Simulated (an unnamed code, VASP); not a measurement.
## CaPb3S4: VASP beside the unnamed code

```
CELL_PARAMETERS angstrom
5.89247 0.00000 0.00000
0.00000 5.89247 0.00000
0.00000 0.00000 5.89247
ATOMIC_POSITIONS crystal
Pb 0.50000 0.00000 0.00000
Pb 0.00000 0.50000 0.00000
Pb 0.00000 0.00000 0.50000
S 0.00000 0.50000 0.50000
S 0.50000 0.00000 0.50000
S 0.50000 0.50000 0.00000
S 0.00000 0.00000 0.00000
Ca 0.50000 0.50000 0.50000
```

Alike in both runs: task single point; functional PBE; k mesh 4 × 4 × 4; no spin polarisation.

```csv
,VASP,unnamed code
version,VASP 6.6.1,unnamed code
potentials or method,"VASP PAW PBE potentials, release 64 (Pb_d, S, Ca_sv)","plane waves, PAW"
plane-wave cutoff (eV),520,420
occupations,"gaussian, width 0.01 eV",fixed
valence electrons in the cell,76,76
```

|  | VASP | unnamed code | unnamed code less VASP |
| --- | --- | --- | --- |
| gap on the k mesh at the Fermi level (eV) | 0.37 | 0.37 | -0.007 |
| pressure (GPa) | 1.7 | 1.7 | +0.04 |

Spin-orbit coupling is off throughout.

How long it took:

|  | VASP | unnamed code |
| --- | --- | --- |
| wall time | not given | 2.8 s |
| run on | 1 core | 2 threads |
| processor | Intel Xeon 6975P-C (Granite Rapids) | Arm Neoverse V2 |
| launch command | `mpirun -np 1 vasp_std > vasp.out` | `dft run input.yaml --threads 2 --pin off --max-ram 3686MiB --backend cpu --events-out ev --progress --plain --runs-dir out` |

Each run was timed once on a host shared with other jobs, which can slow it. A run may also have computed things that aren't shown. The unnamed code was a development build. These times show the scale of the cost.
